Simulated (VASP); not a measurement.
# Cr (P6_3/mmc) in VASP: further runs, part 2 of 2

VASP 6.6.1. Earlier steps stand in the parts before.

## 3. Single point, BLYP (volume scaled by 0.96)

Input file INCAR:

```
PREC = Accurate ; ENCUT = 520
EDIFF = 1E-6 ; ISMEAR = -1
SIGMA = 0.1 ; LREAL = False
LASPH = True ; NELM = 60
ALGO = Normal ; ISIF = 2
LWAVE = False ; LCHARG = True
GGA = B5 ; ALDAX = 1.0
AGGAX = 1.0 ; AGGAC = 1.0
ALDAC = 0.0 ; LELF = True
LVHAR = True ; NBANDS = 19
```

Input file KPOINTS:

```
regular mesh
0
Gamma
  16 16 8
```

Input file POSCAR:

```
Cr
1.0
    2.4741973189      0.0000000000      0.0000000000
   -1.2370986594      2.1427177321      0.0000000000
    0.0000000000      0.0000000000      4.4664697713
Cr
2
Direct
    0.3333333333      0.6666666667      0.2500000000
    0.6666666667      0.3333333333      0.7500000000
```

Potentials or basis: VASP PAW PBE potentials, release 64 (Cr_pv).

Command:

```bash
cat potpaw_PBE.64/Cr_pv/POTCAR > POTCAR
mpirun -np 1 vasp_std > vasp.out
```

OUTCAR:

```text
PREC = Accurate
   ENCUT = 520
   EDIFF = 1E-6
   ISMEAR = -1
   LREAL = False
   LASPH = True
   NELM = 60
   ISIF = 2
   GGA = B5

 ion  position               nearest neighbor table
   1  0.333  0.667  0.250-   2 2.65   2 2.65   2 2.65   2 2.65   2 2.65   2 2.65
   2  0.667  0.333  0.750-   1 2.65   1 2.65   1 2.65   1 2.65   1 2.65   1 2.65

  LATTYP: Found a hexagonal cell.
 ALAT       =     2.4741973189
 C/A-ratio  =     1.8052197119

  Lattice vectors:

 A1 = (   2.4741973189,   0.0000000000,   0.0000000000)
 A2 = (  -1.2370986594,   2.1427177321,   0.0000000000)
 A3 = (   0.0000000000,   0.0000000000,   4.4664697713)

Analysis of symmetry for initial positions (statically):
=====================================================================
 Subroutine PRICEL returns:
 Original cell was already a primitive cell.

 Routine SETGRP: Setting up the symmetry group for a
 hexagonal supercell.

 Subroutine GETGRP returns: Found 24 space group operations
 (whereof 12 operations were pure point group operations)
 out of a pool of 24 trial point group operations.

The static configuration has the point symmetry D_3d.
 The point group associated with its full space group is D_6h.

Analysis of symmetry for dynamics (positions and initial velocities):
=====================================================================
 Subroutine PRICEL returns:
 Original cell was already a primitive cell.

 Routine SETGRP: Setting up the symmetry group for a
 hexagonal supercell.

 Subroutine GETGRP returns: Found 24 space group operations
 (whereof 12 operations were pure point group operations)
 out of a pool of 24 trial point group operations.

The dynamic configuration has the point symmetry D_3d.
 The point group associated with its full space group is D_6h.

 Subroutine INISYM returns: Found 24 space group operations
 (whereof 12 operations are pure point group operations),
[... 104 lines left out ...]
   POTIM  = 0.5000    time-step for ionic-motion
   TEBEG  =    0.0;   TEEND  =   0.0 temperature during run
   PSTRESS=    0.0 pullay stress
   NELECT =      24.0000    total number of electrons
   NUPDOWN=      -1.0000    fix difference up-down
   EMIN   =  10.00;   EMAX   =-10.00  energy-range for DOS
   EFERMI =   0.00;   METHOD = LEGACY
   ISMEAR =    -1;   SIGMA  =   0.10  broadening in eV -4-tet -1-fermi 0-gaus
   EFERMI_NEDOS =   21; number of points for ismear=-14 and -15
   IALGO  =     38    algorithm
   IMIX   =      4    mixing-type and parameters
     AMIX     =   0.40;   BMIX     =  1.00
     AMIX_MAG =   1.60;   BMIX_MAG =  1.00
  volume/ion in A,a.u.               =      11.84        79.90
  Fermi-wavevector in a.u.,A,eV,Ry     =   1.644463  3.107584 36.793656  2.704257
  Thomas-Fermi vector in A             =   2.734424
   LORBIT       =      0    0 simple, 1 ext, 2 COOP (PROOUT), +10 PAW based schemes
   GGA     = B5    functional components
   LHFCALC =     F    Hartree Fock is set to
   AEXX    =    0.0000 exact exchange contribution
   IVDW    =     0    specifies the selected vdW correction
   LEPSILON=     F    determine dielectric tensor
   LRPA    =     F    only Hartree local field effects (RPA)
 non-spin polarized calculation
  energy-cutoff  :      520.00
  volume of cell :       23.68
 maximum number of plane-waves:       660
   NGX =  9   NGY =  9   NGZ = 17

 number of electron      23.9999999 magnetization

 Free energy of the ion-electron system (eV)
  ---------------------------------------------------
  ext. energy  EPLUGINS =         0.00000000
  ---------------------------------------------------
  free energy    TOTEN  =       -15.92680459 eV

  energy without entropy =      -15.82155195  energy(sigma->0) =      -15.87417827

 E-fermi :  10.9606     XC(G=0): -12.9294

 val. band max:       10.9572526506   @ k =   0.0625   0.0625   0.3750
 cond. band min:      10.9670184478   @ k =   0.1250   0.0000   0.0000
 fundamental gap:      0.0097657972
 Fermi energy:        10.9606091130

 k-point     1 :       0.0000    0.0000    0.0000
  band No.  band energies     occupation
      1     -32.1809      2.00000
      2     -31.5117      2.00000
      3     -31.3182      2.00000
      4     -31.3182      2.00000
      5     -31.2562      2.00000
      6     -31.2562      2.00000
[... 505 lines left out ...]
      6     -31.5307      2.00000
[... 11 lines left out ...]
     18      18.0972      0.00000
     19      18.0973      0.00000

 [... further k-points ...]
[... 5 lines left out ...]
  --------------------------------------------------------------------------------------
  -------------------------------------------------------------------------------------
  Total        1.4486578      1.4486578      1.2584115      0.0000000      0.0000000     -0.0000000
  in kB       98.0195469     98.0195469     85.1470404      0.0000000      0.0000000     -0.0000000
  external PRESSURE =      93.7287114 kB  Pullay stress =       0.0000000 kB

 VOLUME and BASIS-vectors are now :
 -----------------------------------------------------------------------------
  energy-cutoff  :      520.00
  volume of cell :       23.68
      direct lattice vectors                 reciprocal lattice vectors
     2.474197319  0.000000000  0.000000000     0.404171483  0.233348515  0.000000000
    -1.237098659  2.142717732  0.000000000     0.000000000  0.466697029  0.000000000
     0.000000000  0.000000000  4.466469771     0.000000000  0.000000000  0.223890466

 POSITION                                       TOTAL-FORCE (eV/Angst)
 -----------------------------------------------------------------------------------
     -0.00000      1.42848      1.11662         0.000000     -0.000000      0.000000
      1.23710      0.71424      3.34985        -0.000000      0.000000      0.000000
 -----------------------------------------------------------------------------------
    total drift:                                0.000000     -0.000000      0.000000

  FREE ENERGIE OF THE ION-ELECTRON SYSTEM (eV)
  ---------------------------------------------------
  free  energy   TOTEN  =       -15.9268045863 eV

  energy  without entropy=      -15.8215519513  energy(sigma->0) =      -15.87417827
```

stdout:

```text
POSCAR found type information on POSCAR Cr
 POSCAR found :  1 types and       2 ions
 scaLAPACK will be used
 -----------------------------------------------------------------------------
|                                                                             |
|                                                                             |
|     You enforced a specific xc type in the INCAR file but a different       |
|     I HOPE YOU KNOW WHAT YOU ARE DOING!                                     |
|                                                                             |
 -----------------------------------------------------------------------------

 LDA part: xc-table for (Slater(with rela. corr.)+VWN5), standard interpolation
 POSCAR, INCAR and KPOINTS ok, starting setup
 FFT: planning ... GRIDC
 FFT: planning ... GRID_SOFT
 FFT: planning ... GRID
 WAVECAR not read
 entering main loop
```

Run time: 36 s. Hardware: 1 thread of Intel Xeon 6975P-C, shared host; peak memory 0.17 GiB.

Results:

```
Free energy            : -15.9268 eV
Pressure               : 9.4 GPa
Band gap on the k mesh : zero (band 12 reaches 11.91 eV, above the bottom of band 13 at 10.60 eV)
```

Caveat: the PAW data sets were made with another functional, which shifts forces and pressure a little; the run has no spin polarisation. Spin polarisation is off, so any magnetic state and its effect on volume and gap are missing.
